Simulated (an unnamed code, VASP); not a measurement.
# Two plane-wave programs on IrRu4

```
CELL_PARAMETERS angstrom
2.72697 0.00000 0.00000
-1.36349 2.36163 0.00000
0.00000 0.00000 21.59193
ATOMIC_POSITIONS crystal
Ru 0.33333 0.66667 0.64826
Ru 0.33333 0.66667 0.85174
Ru 0.33333 0.66667 0.04978
Ru 0.33333 0.66667 0.45022
Ru 0.66667 0.33333 0.95022
Ru 0.66667 0.33333 0.14826
Ru 0.66667 0.33333 0.35174
Ru 0.66667 0.33333 0.54978
Ir 0.33333 0.66667 0.25000
Ir 0.66667 0.33333 0.75000
```

Alike in both runs: functional PBE; k mesh 18 × 18 × 2; occupations gaussian, width 0.1 eV; no spin polarisation.

The unnamed code relaxed the structure, and its values are those at the end. VASP's run is a single point on that final structure, the one shown.

|  | VASP | unnamed code |
| --- | --- | --- |
| version | VASP 6.6.1 | unnamed code |
| potentials or method | VASP PAW PBE potentials, release 64 (Ru_pv, Ir) | scalar-relativistic, plane waves, PAW |
| plane-wave cutoff (eV) | 500 | 420 |
| valence electrons in the cell | 130 | 162 |

```tsv
	VASP	unnamed code	unnamed code less VASP
gap on the k mesh at the Fermi level (eV)	none	none	-
pressure (GPa)	0.1	0.0	-0.02
rms of the force components (eV/Å)	0.006	0.004	-0.0020
```

A gap of «none» marks a metal or a gap that the smearing closes. The functional is the same, so the differences come from potentials, cutoffs and numerics. VASP's potentials hold 130 valence electrons a cell and the unnamed code's 162, so a difference there can come from the potentials and not from the codes.

Neither program's run includes spin-orbit coupling.

Run times:

- unnamed code: 22 s of wall time on 4 threads of an Intel Xeon Platinum 8488C (Sapphire Rapids), started by `dft run input.yaml --threads 4 --pin off --max-ram 8192MiB --backend cpu --events-out ev --progress --plain --runs-dir out`.

Each time is that of a single run on a shared host, so it is rough. The unnamed code's time covers its whole relaxation, of 2 steps. The unnamed code was a development build. These times show the scale of the cost.
